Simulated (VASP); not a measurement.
# PbO2 in VASP: further runs

PbO2 is run at these levels: PBEsol+D3(BJ), PBEsol; tasks: single point.

Program: VASP 6.6.1. These are calculated values, not measurements. Logs are shortened: lines on timing, memory, paths and dates and some standing lists are left out, and cuts for length are marked.

## 1. The cell of the first run

The cell holds a slab with vacuum, 3 atoms: a = 3.227 Å, b = 3.227 Å, c = 29.161 Å, α = 90.00°, β = 90.00°, γ = 120.00°.

## 2. Single point, PBEsol+D3(BJ)

Contents of INCAR:

```
ALGO     = Normal         # electronic algorithm
DIPOL    = 0.5 0.5 0.309
EDIFF    = 1E-6           # SCF threshold, eV
ENCUT    = 520            # plane-wave cutoff, eV
GGA      = PS             # functional
GGA_COMPAT= False        
IDIPOL   = 3            
ISIF     = 2              # what is computed and relaxed
ISMEAR   = -1             # smearing method
IVDW     = 12             # dispersion correction
LASPH    = True           # aspherical terms in the spheres
LCHARG   = True           # write CHGCAR
LDIPOL   = True         
LELF     = True           # ELF
LREAL    = False          # projectors in reciprocal space
LVACPOTAV= True         
LVHAR    = True         
LWAVE    = False          # write WAVECAR
NBANDS   = 20             # bands
NELM     = 120            # most SCF steps
NELMDL   = -8           
PREC     = Accurate       # precision mode
SIGMA    = 0.02           # smearing width, eV
```

Contents of KPOINTS:

```
k-points
0
Gamma
  6 6 1
```

Contents of POSCAR:

```
PbO2
1.0
    3.2266568574      0.0000000000      0.0000000000
   -1.6133284287      2.7943668078      0.0000000000
    0.0000000000      0.0000000000     29.1605373616
Pb O
1 2
Direct
    0.3333333333      0.6666666667      0.3086362877
    0.6666666667      0.3333333333      0.3521443905
    0.6666666667      0.3333333333      0.2651281850
```

Potentials or basis: VASP PAW PBE potentials, release 64 (Pb_d, O).

Started as:

```console
> cat potpaw_PBE.64/Pb_d/POTCAR potpaw_PBE.64/O/POTCAR > POTCAR
> mpirun -np 1 vasp_std > vasp.out
```

OUTCAR:

```text
EDIFF = 1E-6
   ENCUT = 520
   GGA = PS
   ISIF = 2
   ISMEAR = -1
   IVDW = 12
   LASPH = True
   LREAL = False
   NELM = 120
   NELMDL = -8
   PREC = Accurate
 IVDW          = 12

 ion  position               nearest neighbor table
   1  0.333  0.667  0.309-   3 2.25   3 2.25   3 2.25   2 2.25   2 2.25   2 2.25
   2  0.667  0.333  0.352-   1 2.25   1 2.25   1 2.25
   3  0.667  0.333  0.265-   1 2.25   1 2.25   1 2.25

  LATTYP: Found a hexagonal cell.
 ALAT       =     3.2266568574
 C/A-ratio  =     9.0373840945

  Lattice vectors:

 A1 = (   3.2266568574,   0.0000000000,   0.0000000000)
 A2 = (  -1.6133284287,   2.7943668078,   0.0000000000)
 A3 = (   0.0000000000,   0.0000000000,  29.1605373616)

Analysis of symmetry for initial positions (statically):
=====================================================================
 Subroutine PRICEL returns:
 Original cell was already a primitive cell.

 Routine SETGRP: Setting up the symmetry group for a
 hexagonal supercell.

 Subroutine GETGRP returns: Found 12 space group operations
 (whereof  6 operations were pure point group operations)
 out of a pool of 24 trial point group operations.

The static configuration has the point symmetry C_3v.
 The point group associated with its full space group is D_3h.

Analysis of symmetry for dynamics (positions and initial velocities):
=====================================================================
 Subroutine PRICEL returns:
 Original cell was already a primitive cell.

 Routine SETGRP: Setting up the symmetry group for a
 hexagonal supercell.

 Subroutine GETGRP returns: Found 12 space group operations
 (whereof  6 operations were pure point group operations)
 out of a pool of 24 trial point group operations.

The dynamic configuration has the point symmetry C_3v.
 The point group associated with its full space group is D_3h.

 Subroutine INISYM returns: Found 12 space group operations
 (whereof  6 operations are pure point group operations),
 and found     1 'primitive' translations

----------------------------------------------------------------------------------------

                                     Primitive cell

  volume of cell :     262.9249

  direct lattice vectors                    reciprocal lattice vectors
     3.226656857  0.000000000  0.000000000     0.309918298  0.178931413  0.000000000
    -1.613328429  2.794366808  0.000000000     0.000000000  0.357862825  0.000000000
     0.000000000  0.000000000 29.160537362     0.000000000  0.000000000  0.034292921
[... 74 lines left out ...]
   ISIF   =      2    stress and relaxation
   ISYM   =      2    0-nonsym 1-usesym 2-fastsym
   POTIM  = 0.5000    time-step for ionic-motion
   TEBEG  =    0.0;   TEEND  =   0.0 temperature during run
   PSTRESS=    0.0 pullay stress
   NELECT =      26.0000    total number of electrons
   NUPDOWN=      -1.0000    fix difference up-down
   EMIN   =  10.00;   EMAX   =-10.00  energy-range for DOS
   EFERMI =   0.00;   METHOD = LEGACY
   ISMEAR =    -1;   SIGMA  =   0.02  broadening in eV -4-tet -1-fermi 0-gaus
   EFERMI_NEDOS =   21; number of points for ismear=-14 and -15
   IALGO  =     38    algorithm
   IMIX   =      4    mixing-type and parameters
     AMIX     =   0.40;   BMIX     =  1.00
     AMIX_MAG =   1.60;   BMIX_MAG =  1.00
  volume/ion in A,a.u.               =      87.64       591.43
  Fermi-wavevector in a.u.,A,eV,Ry     =   0.757046  1.430609  7.797744  0.573118
  Thomas-Fermi vector in A             =   1.855303
   LORBIT       =      0    0 simple, 1 ext, 2 COOP (PROOUT), +10 PAW based schemes
   GGA     = PS    functional components
   LHFCALC =     F    Hartree Fock is set to
   AEXX    =    0.0000 exact exchange contribution
   IVDW    =    12    specifies the selected vdW correction
   LEPSILON=     F    determine dielectric tensor
   LRPA    =     F    only Hartree local field effects (RPA)
 non-spin polarized calculation
  energy-cutoff  :      520.00
  volume of cell :      262.92
 maximum number of plane-waves:      7158
 NGX is ok and might be reduce to    24
   NGX = 11   NGY = 11   NGZ =109

 dipolmoment           0.000000      0.000000      0.000001 electrons x Angstroem

 number of electron      26.0000002 magnetization

 dipolmoment           0.000000      0.000000     -0.000000 electrons x Angstroem

 Free energy of the ion-electron system (eV)
  ---------------------------------------------------
  ext. energy  EPLUGINS =         0.00000000
  ---------------------------------------------------
  free energy    TOTEN  =       -15.58163427 eV

  energy without entropy =      -15.57831958  energy(sigma->0) =      -15.57997692

 E-fermi :  -6.3027     XC(G=0):  -2.0974

 val. band max:       -6.3200790728   @ k =   0.0000   0.0000   0.0000
 cond. band min:      -5.3231487589   @ k =   0.1667  -0.0000   0.0000
 fundamental gap:      0.9969303139
 Fermi energy:        -6.3026869390

 k-point     1 :       0.0000    0.0000    0.0000
  band No.  band energies     occupation
      1     -24.5298      2.00000
      2     -22.7383      2.00000
      3     -22.2656      2.00000
      4     -22.2656      2.00000
      5     -22.0107      2.00000
      6     -21.7834      2.00000
[... 150 lines left out ...]
     19       6.4949      0.00000
     20       6.7404      0.00000

------------------------ aborting loop because EDIFF is reached ----------------------------------------

 vacuum level on the upper side and lower side of the slab       (xc-potential included)        -0.112        -0.114

 Edisp (eV)   -0.29328

 E8    (eV) :    -0.1984

  FORCE on cell =-STRESS in cart. coord.  units (eV):
  Direction    XX          YY          ZZ          XY          YZ          ZX
  --------------------------------------------------------------------------------------
  -------------------------------------------------------------------------------------
  Total      -0.08967    -0.08967     0.22442     0.00000     0.00000     0.00000
  in kB      -0.54644    -0.54644     1.36754     0.00000     0.00000     0.00000
  external pressure =        0.09 kB  Pullay stress =        0.00 kB

 VOLUME and BASIS-vectors are now :
 -----------------------------------------------------------------------------
  energy-cutoff  :      520.00
  volume of cell :      262.92
      direct lattice vectors                 reciprocal lattice vectors
     3.226656857  0.000000000  0.000000000     0.309918298  0.178931413  0.000000000
    -1.613328429  2.794366808  0.000000000     0.000000000  0.357862825  0.000000000
     0.000000000  0.000000000 29.160537362     0.000000000  0.000000000  0.034292921

 POSITION                                       TOTAL-FORCE (eV/Angst)
 -----------------------------------------------------------------------------------
     -0.00000      1.86291      9.00000        -0.000000      0.000000      0.000000
      1.61333      0.93146     10.26872         0.000000     -0.000000      0.114110
      1.61333      0.93146      7.73128         0.000000      0.000000     -0.114110
 -----------------------------------------------------------------------------------
    total drift:                               -0.000000     -0.000000     -0.000175

  FREE ENERGIE OF THE ION-ELECTRON SYSTEM (eV)
  ---------------------------------------------------
  free  energy   TOTEN  =       -15.8749149126 eV

  energy  without entropy=      -15.8716002226  energy(sigma->0) =      -15.87325757

 vacuum level on the upper side and lower side of the slab         2.039         2.039
```

OSZICAR:

```text
N       E                     dE             d eps       ncg     rms          rms(c)
DAV:   1     0.275420450874E+03    0.27542E+03   -0.10476E+04   296   0.993E+02
DAV:   2     0.177729445567E+02   -0.25765E+03   -0.24767E+03   392   0.279E+02
DAV:   3    -0.168329372758E+02   -0.34606E+02   -0.33737E+02   364   0.125E+02
[... 14 lines left out ...]
DAV:  18    -0.155815926811E+02   -0.87878E-05   -0.57651E-07   320   0.998E-03    0.406E-03
DAV:  19    -0.155816276555E+02   -0.34974E-04   -0.37148E-06   296   0.123E-02    0.191E-03
DAV:  20    -0.155816301812E+02   -0.25257E-05   -0.21746E-07   324   0.348E-03    0.758E-04
DAV:  21    -0.155816333918E+02   -0.32106E-05   -0.95773E-08   276   0.260E-03    0.365E-04
DAV:  22    -0.155816342674E+02   -0.87567E-06   -0.33896E-08   268   0.185E-03
   1 F= -.15874915E+02 E0= -.15873258E+02  d E =-.331469E-02
```

stdout:

```text
POSCAR found type information on POSCAR PbO
 POSCAR found :  2 types and       3 ions
 scaLAPACK will be used
 -----------------------------------------------------------------------------
|                                                                             |
|                                                                             |
|     You enforced a specific xc type in the INCAR file but a different       |
|     I HOPE YOU KNOW WHAT YOU ARE DOING!                                     |
|                                                                             |
 -----------------------------------------------------------------------------

 LDA part: xc-table for (Slater+PW92), standard interpolation
 POSCAR, INCAR and KPOINTS ok, starting setup
 FFT: planning ... GRIDC
 FFT: planning ... GRID_SOFT
 FFT: planning ... GRID
 WAVECAR not read
 entering main loop
```

Run time: 31 s. Hardware: 1 thread of Intel Xeon 6975P-C (Granite Rapids), shared host; peak memory 0.35 GiB.

Results:

* Free energy: -15.8749 eV
* Largest force: 0.114 eV/Å
* Dispersion energy per atom: -0.098 eV
* Work function of the upper face: 8.34 eV
* Work function of the lower face: 8.34 eV

Forces in eV/Å, atoms in the order of the input:
```
Pb   0.000  0.000  0.000
O    0.000  0.000  0.114
O    0.000  0.000 -0.114
```

Levels at points of the mesh, in eV from the Fermi level:
```
           k point  band 9  band 10  band 11  band 12  band 13  band 14  band 15  band 16  band 17  band 18
(0.00, 0.00, 0.00)   -1.14    -1.14    -0.78    -0.78    -0.66    -0.02     5.26     8.05     8.28     8.38
(0.50, 0.00, 0.00)   -3.33    -3.17    -2.44    -0.73    -0.08     2.17     4.54     8.98    10.10    11.77
```

Caveat: the k points lie up to 0.37 Å⁻¹ apart; the PAW data sets were made with another functional, which shifts forces and pressure a little; spin-orbit coupling is left out, which moves the levels of the heavy elements.

## 3. Single point, PBEsol

Contents of INCAR:

```
PREC = Accurate
ENCUT = 520
EDIFF = 1E-6
ISMEAR = 1
SIGMA = 0.5
LREAL = False
LASPH = True
NELM = 120
ALGO = Normal
ISIF = 2
LWAVE = False
LCHARG = True
LDIPOL = True
IDIPOL = 3
DIPOL = 0.5 0.5 0.309
GGA = PS
LELF = True
LVHAR = True
LVACPOTAV = True
NBANDS = 20
GGA_COMPAT = False
NELMDL = -8
```

Contents of KPOINTS:

```
Automatic mesh
0
Gamma
  6 6 1
```

POSCAR is that of step 2.

Potentials or basis: VASP PAW PBE potentials, release 64 (Pb_d, O).

Started as:

```console
> cat potpaw_PBE.64/Pb_d/POTCAR potpaw_PBE.64/O/POTCAR > POTCAR
> mpirun -np 1 vasp_std > vasp.out
```

It took 31 s on 1 thread of Intel Xeon 6975P-C (Granite Rapids), shared host; peak memory 0.35 GiB.

Results (log left out):

| Quantity | Value |
| --- | --- |
| Free energy | -15.5688 eV |
| Largest force | 0.096 eV/Å |
| Work function of the upper face | 8.12 eV |
| Work function of the lower face | 8.12 eV |

Forces on the atoms (eV/Å):
```
Pb   0.000  0.000  0.000
O    0.000  0.000  0.096
O    0.000  0.000 -0.096
```

Levels at points of the mesh, in eV from the Fermi level:
```
           k point  band 9  band 10  band 11  band 12  band 13  band 14  band 15  band 16  band 17  band 18
(0.00, 0.00, 0.00)   -1.36    -1.36    -1.00    -1.00    -0.89    -0.24     5.04     7.82     8.06     8.15
(0.50, 0.00, 0.00)   -3.55    -3.39    -2.66    -0.95    -0.30     1.95     4.31     8.76     9.87    11.54
```

Caveat: the k points lie up to 0.37 Å⁻¹ apart; the PAW data sets were made with another functional, which shifts forces and pressure a little; spin-orbit coupling is left out, which moves the levels of the heavy elements.

(Part 1 of 2 ends here.)
